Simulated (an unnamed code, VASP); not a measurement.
**Br in VASP and in the unnamed code**

INCAR

```
PREC = Accurate ; ENCUT = 520
EDIFF = 1E-6 ; ISMEAR = 0
SIGMA = 0.1 ; LREAL = False
LASPH = True ; NELM = 80
ALGO = Normal ; ISIF = 2
LWAVE = False ; LCHARG = True
GGA = PE ; LELF = True
LVHAR = True ; NBANDS = 14
```

Contents of KPOINTS:

```
Automatic mesh
0
Gamma
  16 12 6
```

Contents of POSCAR:

```
Br
1.0
    2.6171676786      0.0000000000      0.0000000000
    0.0000000000      3.4022432824      0.0000000000
   -0.2662998877      0.0000000000      8.8766629238
Br
2
Direct
    0.0000000000      0.0000000000      0.0000000000
    0.5000000000      0.5000000000      0.5000000000
```

Input for the unnamed code:

```yaml
crystal:
  lattice:
    - [2.6171676786, 0.0, 0.0]
    - [0.0, 3.4022432824, 0.0]
    - [-0.2662998877, 0.0, 8.8766629238]
  atoms:
    - { symbol: Br, position: [0.0, 0.0, 0.0] }
    - { symbol: Br, position: [0.5, 0.5, 0.5] }
basis:
  ecutwfc: 420
kpoints:
  mp_grid: { grid: [16, 12, 6] }
hamiltonian:
  xc: pbe
scf:
  occupations: { method: gaussian, width: 0.1 }
output:
  forces: true
  stress: true
  eigenvalues: true
```

Change from the starting cell: shear of c along a, cell held, atoms relaxed: -3.0 %.

Alike in both runs: task single point; functional PBE; k mesh 16 × 12 × 6; occupations gaussian, width 0.1 eV; no spin polarisation.

```csv
,VASP,unnamed code
version,VASP 6.6.1,unnamed code
potentials or method,"VASP PAW PBE potentials, release 64 (Br)","scalar-relativistic, plane waves, PAW"
plane-wave cutoff (eV),520,420
valence electrons in the cell,14,14
```

```tsv
	VASP	unnamed code	unnamed code less VASP
gap on the k mesh at the Fermi level (eV)	none	none	-
pressure (GPa)	-0.1	-0.1	0.00
traceless stress, the component that is largest in VASP (GPa)	-0.69	-0.70	-0.004
```

A gap of «none» marks a metal or a gap that the smearing closes. The functional is the same, so the differences come from potentials, cutoffs and numerics.

Time and hardware:

- unnamed code: 9.9 s of wall time on 1 thread (processor not recorded), started by `dft run input.yaml --threads 1 --pin off --max-ram 1331MiB --backend cpu --events-out ev --progress --plain --runs-dir out`.

Each run was timed once on a host shared with other jobs, which can slow it. A time includes anything else that the run computed. The unnamed code was a development build.
